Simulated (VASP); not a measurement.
# BaTiO3 (P4mm) in VASP: notebook

The runs below take BaTiO3 through single point, with PBE.

All numbers are computed with VASP 6.6.1; they aren't measurements. Logs are shortened: lines on timing, memory, paths and dates and some standing lists are left out, and cuts for length are marked.

## (1) The cell of the first run

Symmetry: P4mm, No. 99, tetragonal system. The conventional cell has a = 3.813 Å, b = 3.813 Å, c = 4.533 Å, α = 90.00°, β = 90.00°, γ = 90.00°. Within 3.6 Å of Ba (site symmetry 4mm) lie 12 O at 2.73 to 3.19 Å and 8 Ti at 3.49 to 3.55 Å. Ti (site symmetry 4mm) has 5 O at 1.79 to 1.94 Å within 2.4 Å. Within 2.9 Å of O (site symmetry 2mm) lie 2 Ti at 1.94 Å and 6 O at 2.70 to 2.85 Å and 2 Ba at 2.75 Å. O (site symmetry 4mm) has 1 Ti at 1.79 Å within 2.4 Å.

## (2) Single point, PBE (epitaxial xy strain -4.0%)

INCAR

```
ALGO = Normal
EDIFF = 1E-6
ENCUT = 1340
GGA = PE
GGA_COMPAT = F
ISIF = 2
ISMEAR = -1
LASPH = T
LCHARG = F
LREAL = F
LWAVE = F
NBANDS = 28
NELM = 120
PREC = Accurate
SIGMA = 0.02
```

KPOINTS

```
k-points
0
Gamma
  6 6 6
```

POSCAR

```
BaTiO3
1.0
    3.8131590514      0.0000000000      0.0000000000
    0.0000000000      3.8131590514      0.0000000000
    0.0000000000      0.0000000000      4.5334503277
Ba Ti O
1 1 3
Direct
    0.5000000000      0.5000000000      0.6141888996
    0.0000000000      0.0000000000      0.1248022295
    0.0000000000      0.5000000000      0.0509716146
    0.5000000000      0.0000000000      0.0509716146
    0.0000000000      0.0000000000      0.5190626316
```

Potentials or basis: VASP PAW PBE potentials, release 64 (Ba_sv, Ti_sv, O_h).

Launch:

```console
$ cat potpaw_PBE.64/Ba_sv/POTCAR potpaw_PBE.64/Ti_sv/POTCAR potpaw_PBE.64/O_h/POTCAR > POTCAR
$ mpirun -np 1 vasp_std > vasp.out
```

OUTCAR:

```text
EDIFF = 1E-6
   ENCUT = 1340
   GGA = PE
   ISIF = 2
   ISMEAR = -1
   LASPH = T
   LREAL = F
   NELM = 120
   PREC = Accurate

 ion  position               nearest neighbor table
   1  0.500  0.500  0.614-   5 2.73   5 2.73   5 2.73   5 2.73   4 2.75   3 2.75   3 2.75   4 2.75
                             2 3.49   2 3.49   2 3.49   2 3.49   2 3.55   2 3.55   2 3.55   2 3.55
   2  0.000  0.000  0.125-   5 1.79   4 1.94   3 1.94   3 1.94   4 1.94   1 3.49   1 3.49   1 3.49
                             1 3.49   1 3.55   1 3.55   1 3.55   1 3.55
   3  0.000  0.500  0.051-   2 1.94   2 1.94   1 2.75   1 2.75
   4  0.500  0.000  0.051-   2 1.94   2 1.94   1 2.75   1 2.75
   5  0.000  0.000  0.519-   2 1.79   1 2.73   1 2.73   1 2.73   1 2.73

  LATTYP: Found a simple tetragonal cell.
 ALAT       =     3.8131590514
 C/A-ratio  =     1.1888962056

  Lattice vectors:

 A1 = (   3.8131590514,   0.0000000000,   0.0000000000)
 A2 = (   0.0000000000,   3.8131590514,   0.0000000000)
 A3 = (   0.0000000000,   0.0000000000,   4.5334503277)

Analysis of symmetry for initial positions (statically):
=====================================================================
 Subroutine PRICEL returns:
 Original cell was already a primitive cell.

 Routine SETGRP: Setting up the symmetry group for a
 simple tetragonal supercell.

 Subroutine GETGRP returns: Found  8 space group operations
 (whereof  8 operations were pure point group operations)
 out of a pool of 16 trial point group operations.

The static configuration has the point symmetry C_4v.

Analysis of symmetry for dynamics (positions and initial velocities):
=====================================================================
 Subroutine PRICEL returns:
 Original cell was already a primitive cell.

 Routine SETGRP: Setting up the symmetry group for a
 simple tetragonal supercell.

 Subroutine GETGRP returns: Found  8 space group operations
 (whereof  8 operations were pure point group operations)
 out of a pool of 16 trial point group operations.

The dynamic configuration has the point symmetry C_4v.

 Subroutine INISYM returns: Found  8 space group operations
 (whereof  8 operations are pure point group operations),
 and found     1 'primitive' translations

----------------------------------------------------------------------------------------

                                     Primitive cell

  volume of cell :      65.9172

  direct lattice vectors                    reciprocal lattice vectors
     3.813159051  0.000000000  0.000000000     0.262249748  0.000000000  0.000000000
     0.000000000  3.813159051  0.000000000     0.000000000  0.262249748  0.000000000
     0.000000000  0.000000000  4.533450328     0.000000000  0.000000000  0.220582543

  length of vectors
     3.813159051  3.813159051  4.533450328     0.262249748  0.262249748  0.220582543

  position of ions in fractional coordinates (direct lattice)
     0.500000000  0.500000000  0.614188900
     0.000000000  0.000000000  0.124802229
     0.000000000  0.500000000  0.050971615
     0.500000000  0.000000000  0.050971615
     0.000000000  0.000000000  0.519062632

  ion indices of the primitive-cell ions
   primitive index   ion index
                 1           1
                 2           2
                 3           3
                 4           4
                 5           5

----------------------------------------------------------------------------------------

 KPOINTS: k-points

Automatic generation of k-mesh.
 Grid dimensions read from file:
 generate k-points for:    6    6    6

 Generating k-lattice:

  Cartesian coordinates                     Fractional coordinates (reciprocal lattice)
     0.043708291  0.000000000  0.000000000     0.166666667  0.000000000  0.000000000
     0.000000000  0.043708291  0.000000000     0.000000000  0.166666667  0.000000000
     0.000000000  0.000000000  0.036763757     0.000000000  0.000000000  0.166666667

  Length of vectors
     0.043708291  0.043708291  0.036763757

  Shift w.r.t. Gamma in fractional coordinates (k-lattice)
     0.000000000  0.000000000  0.000000000

 Subroutine IBZKPT returns following result:
 ===========================================

 Found     40 irreducible k-points:

 Following reciprocal coordinates:
            Coordinates               Weight
  0.000000  0.000000  0.000000      1.000000
  0.166667  0.000000  0.000000      4.000000
  0.333333  0.000000  0.000000      4.000000
  0.500000  0.000000  0.000000      2.000000
  0.166667  0.166667  0.000000      4.000000
  0.333333  0.166667  0.000000      8.000000
[... 16 lines left out ...]
  0.333333  0.000000  0.333333      8.000000
  0.500000  0.000000  0.333333      4.000000
 [... further k-points ...]
   k-points           NKPTS =     40   k-points in BZ     NKDIM =     40   number of bands    NBANDS=     28
   number of dos      NEDOS =    301   number of ions     NIONS =      5
   total plane-waves  NPLWV = 124416
   dimension x,y,z NGX =    48 NGY =   48 NGZ =   54
   dimension x,y,z NGXF=    96 NGYF=   96 NGZF=  108
   ions per type =               1   1   3
   NGX,Y,Z   is equivalent  to a cutoff of  20.93, 20.93, 19.80 a.u.
   NGXF,Y,Z  is equivalent  to a cutoff of  41.85, 41.85, 39.60 a.u.
 SYSTEM =  unknown system
   PREC   = accura    normal or accurate (medium, high low for compatibility)
   ISTART =      0    job   : 0-new  1-cont  2-samecut
   ICHARG =      2    charge: 1-file 2-atom 10-const
   ISPIN  =      1    spin polarized calculation?
   LNONCOLLINEAR =      F non collinear calculations
   LSORBIT =      F    spin-orbit coupling
   LASPH  =      T    aspherical Exc in radial PAW
   ENCUT  = 1340.0 eV  98.49 Ry    9.92 a.u.  11.38 11.38 13.53*2*pi/ulx,y,z
   NELM   =    120;   NELMIN=  2; NELMDL= -5     # of ELM steps
   EDIFF  = 0.1E-05   stopping-criterion for ELM
   LREAL  =      F    real-space projection
   EDIFFG = 0.1E-04   stopping-criterion for IOM
   NSW    =      0    number of steps for IOM
   IBRION =     -1    ionic relax: 0-MD 1-quasi-New 2-CG
   NFREE  =      0    steps in history (QN), initial steepest desc. (CG)
   ISIF   =      2    stress and relaxation
   ISYM   =      2    0-nonsym 1-usesym 2-fastsym
   POTIM  = 0.5000    time-step for ionic-motion
   TEBEG  =    0.0;   TEEND  =   0.0 temperature during run
   PSTRESS=    0.0 pullay stress
   NELECT =      40.0000    total number of electrons
   NUPDOWN=      -1.0000    fix difference up-down
   EMIN   =  10.00;   EMAX   =-10.00  energy-range for DOS
   EFERMI =   0.00;   METHOD = LEGACY
   ISMEAR =    -1;   SIGMA  =   0.02  broadening in eV -4-tet -1-fermi 0-gaus
   EFERMI_NEDOS =   21; number of points for ismear=-14 and -15
   IALGO  =     38    algorithm
   IMIX   =      4    mixing-type and parameters
     AMIX     =   0.40;   BMIX     =  1.00
     AMIX_MAG =   1.60;   BMIX_MAG =  1.00
  volume/ion in A,a.u.               =      13.18        88.97
  Fermi-wavevector in a.u.,A,eV,Ry     =   1.385996  2.619152 26.136580  1.920984
  Thomas-Fermi vector in A             =   2.510353
   LORBIT       =      0    0 simple, 1 ext, 2 COOP (PROOUT), +10 PAW based schemes
   GGA     = PE    functional components
   LHFCALC =     F    Hartree Fock is set to
   AEXX    =    0.0000 exact exchange contribution
   IVDW    =     0    specifies the selected vdW correction
   LEPSILON=     F    determine dielectric tensor
   LRPA    =     F    only Hartree local field effects (RPA)
 non-spin polarized calculation
  energy-cutoff  :     1340.00
  volume of cell :       65.92
 maximum number of plane-waves:      7381
 NGX is ok and might be reduce to    48

 number of electron      40.0000000 magnetization

 Free energy of the ion-electron system (eV)
  ---------------------------------------------------
  ext. energy  EPLUGINS =         0.00000000
  ---------------------------------------------------
  free energy    TOTEN  =       -39.86625486 eV

  energy without entropy =      -39.86625486  energy(sigma->0) =      -39.86625486

 E-fermi :   4.9593     XC(G=0): -11.0445

 val. band max:        4.5101907088   @ k =   0.5000   0.5000   0.5000
 cond. band min:       6.4274193840   @ k =   0.0000   0.0000   0.0000
 fundamental gap:      1.9172286752
 Fermi energy:         4.9593438916

 k-point     1 :       0.0000    0.0000    0.0000
  band No.  band energies     occupation
      1     -52.0610      2.00000
      2     -28.4969      2.00000
      3     -28.2880      2.00000
      4     -28.2880      2.00000
      5     -21.0665      2.00000
      6     -12.9365      2.00000
[... 20 lines left out ...]
     27       9.9720      0.00000
     28      10.8707      0.00000

 k-point     2 :       0.1667    0.0000    0.0000
  band No.  band energies     occupation
      1     -52.0605      2.00000
      2     -28.4958      2.00000
      3     -28.3105      2.00000
      4     -28.2871      2.00000
      5     -21.0270      2.00000
      6     -12.8994      2.00000
[... 20 lines left out ...]
     27      10.3942      0.00000
     28      11.4559      0.00000

 k-point     3 :       0.3333    0.0000    0.0000
  band No.  band energies     occupation
      1     -52.0594      2.00000
      2     -28.4935      2.00000
      3     -28.3551      2.00000
      4     -28.2854      2.00000
      5     -20.9458      2.00000
      6     -12.9774      2.00000
[... 20 lines left out ...]
     27      11.3206      0.00000
     28      12.2534      0.00000

 k-point     4 :       0.5000    0.0000    0.0000
  band No.  band energies     occupation
      1     -52.0589      2.00000
      2     -28.4922      2.00000
      3     -28.3773      2.00000
      4     -28.2845      2.00000
      5     -20.9040      2.00000
      6     -13.0652      2.00000
[... 578 lines left out ...]
     27      11.1913      0.00000
     28      12.1414      0.00000

 k-point    23 :       0.3333    0.0000    0.3333
  band No.  band energies     occupation
      1     -52.0593      2.00000
      2     -28.5019      2.00000
      3     -28.3542      2.00000
      4     -28.2851      2.00000
      5     -20.9272      2.00000
      6     -12.8009      2.00000
[... 20 lines left out ...]
     27      11.6160      0.00000
     28      12.3758      0.00000

 k-point    24 :       0.5000    0.0000    0.3333
  band No.  band energies     occupation
      1     -52.0588      2.00000
      2     -28.5004      2.00000
      3     -28.3762      2.00000
      4     -28.2843      2.00000
      5     -20.8911      2.00000
      6     -12.8043      2.00000
[... 20 lines left out ...]
     27      11.5081      0.00000
     28      12.9878      0.00000

 [... further k-points ...]
[... 5 lines left out ...]
  --------------------------------------------------------------------------------------
  -------------------------------------------------------------------------------------
  Total        5.4798603      5.4798603      1.8835030      0.0000000     -0.0000000      0.0000000
  in kB      133.1929901    133.1929901     45.7802545      0.0000000     -0.0000000      0.0000000
  external PRESSURE =     104.0554116 kB  Pullay stress =       0.0000000 kB

 VOLUME and BASIS-vectors are now :
 -----------------------------------------------------------------------------
  energy-cutoff  :     1340.00
  volume of cell :       65.92
      direct lattice vectors                 reciprocal lattice vectors
     3.813159051  0.000000000  0.000000000     0.262249748  0.000000000  0.000000000
     0.000000000  3.813159051  0.000000000     0.000000000  0.262249748  0.000000000
     0.000000000  0.000000000  4.533450328     0.000000000  0.000000000  0.220582543

 POSITION                                       TOTAL-FORCE (eV/Angst)
 -----------------------------------------------------------------------------------
      1.90658      1.90658      2.78439        -0.000000      0.000000     -0.049290
      0.00000      0.00000      0.56578         0.000000      0.000000     -0.098836
      0.00000      1.90658      0.23108        -0.000000     -0.000000     -0.033639
      1.90658      0.00000      0.23108        -0.000000      0.000000     -0.033639
      0.00000      0.00000      2.35314        -0.000000      0.000000      0.215404
 -----------------------------------------------------------------------------------
    total drift:                                0.000000     -0.000000      0.000042

  FREE ENERGIE OF THE ION-ELECTRON SYSTEM (eV)
  ---------------------------------------------------
  free  energy   TOTEN  =       -39.8662548649 eV

  energy  without entropy=      -39.8662548649  energy(sigma->0) =      -39.86625486
```

Run time: 3 min. Hardware: 1 thread of Intel Xeon 6975P-C (Granite Rapids), shared host; peak memory 0.54 GiB.

What came out:

| Property | Result |
| --- | --- |
| Free energy | -39.8663 eV |
| Pressure | 10.4 GPa |
| Largest force | 0.215 eV/Å |
| Band gap on the k mesh | 1.92 eV (least direct gap 2.76 eV) |

Forces on the atoms (eV/Å):
```
Ba   0.000  0.000 -0.049
Ti   0.000  0.000 -0.099
O    0.000  0.000 -0.034
O    0.000  0.000 -0.034
O    0.000  0.000  0.215
```

Levels at points of the mesh, in eV from the valence-band top:
```tsv
k point	band 18	band 19	band 20	band 21	band 22	band 23
(0.00, 0.00, 0.00)	-1.95	-0.84	-0.84	1.92	3.13	3.13
(0.50, 0.00, 0.00)	-2.39	-2.19	-2.00	3.14	3.59	3.66
(0.50, 0.50, 0.00)	-1.18	-1.18	-0.03	3.31	3.74	3.74
(0.00, 0.00, 0.50)	-2.39	-0.80	-0.80	1.99	3.57	3.57
(0.50, 0.00, 0.50)	-1.85	-1.57	-1.18	3.52	3.58	3.73
(0.50, 0.50, 0.50)	-1.21	-1.21	0.00	3.83	3.83	4.24
```

Caveat: the cell differs from its parent crystal (epitaxial xy strain -4.0%); the stress differs along the axes, from 5 to 13 GPa; spin-orbit coupling is left out, which moves the levels of the heavy elements. A k mesh can miss the band edges.

## (3) Single point, PBE (epitaxial xy strain -3.0%)

INCAR

```
SYSTEM = BaTiO3
  PREC = Accurate
  ENCUT = 1340
  EDIFF = 1E-6
  ISMEAR = -1
  SIGMA = 0.02
  LREAL = .FALSE.
  LASPH = .TRUE.
  NELM = 120
  ALGO = Normal
  ISIF = 2
  LWAVE = .FALSE.
  LCHARG = .FALSE.
  GGA = PE
  NBANDS = 28
  GGA_COMPAT = .FALSE.
```

KPOINTS

```
regular mesh
0
G
  6 6 6
  0 0 0
```

POSCAR

```
BaTiO3
1.0
    3.8528794582      0.0000000000      0.0000000000
    0.0000000000      3.8528794582      0.0000000000
    0.0000000000      0.0000000000      4.3707941629
Ba Ti O
1 1 3
Direct
    0.5000000000      0.5000000000      0.6008900113
    0.0000000000      0.0000000000      0.1179582154
    0.0000000000      0.5000000000      0.0559765015
    0.5000000000      0.0000000000      0.0559765015
    0.0000000000      0.0000000000      0.5291957603
```

Potentials or basis: VASP PAW PBE potentials, release 64 (Ba_sv, Ti_sv, O_h).

Launch:

```console
$ cat potpaw_PBE.64/Ba_sv/POTCAR potpaw_PBE.64/Ti_sv/POTCAR potpaw_PBE.64/O_h/POTCAR > POTCAR
$ mpirun -np 1 vasp_std > vasp.out
```

Run time: 3.4 min. Hardware: 1 thread of Intel Xeon Platinum 8488C (Sapphire Rapids), shared host; peak memory 0.55 GiB.

The run converged. Its results:

| Quantity | Value |
| --- | --- |
| Free energy | -39.9187 eV |
| Pressure | 9.8 GPa |
| Largest force | 0.199 eV/Å |
| Band gap on the k mesh | 1.89 eV (least direct gap 2.64 eV) |

Forces on the atoms (eV/Å):
```
Ba   0.000  0.000 -0.033
Ti   0.000  0.000 -0.096
O    0.000  0.000 -0.035
O    0.000  0.000 -0.035
O    0.000  0.000  0.199
```

Stress tensor (GPa, compression positive):
```
12.42  0.00  0.00
 0.00 12.42  0.00
 0.00  0.00  4.71
```

Levels at points of the mesh, in eV from the valence-band top:
```
           k point  band 18  band 19  band 20  band 21  band 22  band 23
(0.00, 0.00, 0.00)    -1.51    -0.75    -0.75     1.89     2.82     2.82
(0.50, 0.00, 0.00)    -2.10    -1.95    -1.81     2.88     3.64     3.73
(0.50, 0.50, 0.00)    -1.14    -1.14    -0.04     3.72     3.79     3.79
(0.00, 0.00, 0.50)    -2.27    -0.78    -0.78     1.99     3.50     3.50
(0.50, 0.00, 0.50)    -1.59    -1.40    -0.95     3.51     3.70     3.74
(0.50, 0.50, 0.50)    -0.89    -0.89     0.00     3.97     3.97     4.32
```

Caveat: the cell differs from its parent crystal (epitaxial xy strain -3.0%); the stress differs along the axes, from 5 to 12 GPa; spin-orbit coupling is left out, which moves the levels of the heavy elements.

## (4) Single point, PBE (epitaxial xy strain -1.0%)

INCAR

```
PREC = Accurate ; ENCUT = 1340
EDIFF = 1E-6 ; ISMEAR = -1
SIGMA = 0.02 ; LREAL = F
LASPH = T ; NELM = 120
ALGO = Normal ; ISIF = 2
LWAVE = F ; LCHARG = F
GGA = PE ; NBANDS = 28
GGA_COMPAT = F
```

KPOINTS

```
regular mesh
0
Gamma
  6 6 6
```

POSCAR

```
BaTiO3
1.0
    3.9323202718      0.0000000000      0.0000000000
    0.0000000000      3.9323202718      0.0000000000
    0.0000000000      0.0000000000      4.1792494854
Ba Ti O
1 1 3
Direct
    0.5000000000      0.5000000000      0.5884081269
    0.0000000000      0.0000000000      0.1073869397
    0.0000000000      0.5000000000      0.0613175715
    0.5000000000      0.0000000000      0.0613175715
    0.0000000000      0.0000000000      0.5415667804
```

Launch:

```console
$ cat potpaw_PBE.64/Ba_sv/POTCAR potpaw_PBE.64/Ti_sv/POTCAR potpaw_PBE.64/O_h/POTCAR > POTCAR
$ mpirun -np 1 vasp_std > vasp.out
```

Run time: 5.8 min. Hardware: 1 thread of Intel Xeon Platinum 8259CL at 2.50GHz (Skylake/Cascade Lake), shared host; peak memory 0.54 GiB.

Results (log left out):

* Free energy: -40.0143 eV
* Pressure: 6.6 GPa
* Largest force: 0.178 eV/Å
* Band gap on the k mesh: 1.84 eV (least direct gap 2.41 eV)

Forces on the atoms (eV/Å):
```
Ba   0.000  0.000 -0.025
Ti   0.000  0.000 -0.095
O    0.000  0.000 -0.029
O    0.000  0.000 -0.029
O    0.000  0.000  0.178
```

Stress tensor (GPa, compression positive):
```
7.52 0.00 0.00
0.00 7.52 0.00
0.00 0.00 4.75
```

Levels at points of the mesh, in eV from the valence-band top:
```
           k point  band 16  band 17  band 18  band 19  band 20  band 21  band 22  band 23  band 24  band 25
(0.00, 0.00, 0.00)    -1.71    -1.41    -0.91    -0.57    -0.57     1.84     2.45     2.45     4.24     4.32
(0.50, 0.00, 0.00)    -2.09    -2.07    -1.80    -1.58    -1.33     2.54     3.58     3.67     4.21     5.79
(0.50, 0.50, 0.00)    -3.12    -2.03    -1.11    -1.11    -0.06     3.71     3.71     4.09     4.24     7.63
(0.00, 0.00, 0.50)    -2.13    -2.13    -2.10    -0.75    -0.75     1.97     3.50     3.50     4.23     6.05
(0.50, 0.00, 0.50)    -2.75    -1.86    -1.22    -1.13    -0.56     3.52     3.63     3.83     5.04     7.27
(0.50, 0.50, 0.50)    -2.60    -2.60    -0.48    -0.48     0.00     4.10     4.10     4.26     6.12     6.44
```

Caveat: the cell differs from its parent crystal (epitaxial xy strain -1.0%); the cell stands under pressure; spin-orbit coupling is left out, which moves the levels of the heavy elements. A k mesh can miss the band edges.

## (5) The runs side by side

```tsv
cell	gap on the mesh (eV)	pressure (GPa)	largest force (eV/Å)
a = 3.813, b = 3.813, c = 4.533 Å, 5 atoms, epitaxial xy strain -4.0%	1.92	10.4	0.22
a = 3.853, b = 3.853, c = 4.371 Å, 5 atoms, epitaxial xy strain -3.0%	1.89	9.8	0.20
a = 3.932, b = 3.932, c = 4.179 Å, 5 atoms, epitaxial xy strain -1.0%	1.84	6.6	0.18
```

Alike in all rows: task single point; level PBE; potentials or basis VASP PAW PBE potentials, release 64 (Ba_sv, Ti_sv, O_h); no spin polarisation; k mesh 6 × 6 × 6; cutoff (eV) 1340; smearing fermi-dirac 0.02 eV.

Caveats: spin-orbit coupling is left out, which moves the levels of the heavy elements; the stress differs along the axes, from 5 to 13 GPa (at least some runs); the stress differs along the axes, from 5 to 12 GPa (at least some runs); the cell stands under pressure (at least some runs).

Absolute energies hang on the potentials; compare differences alone.
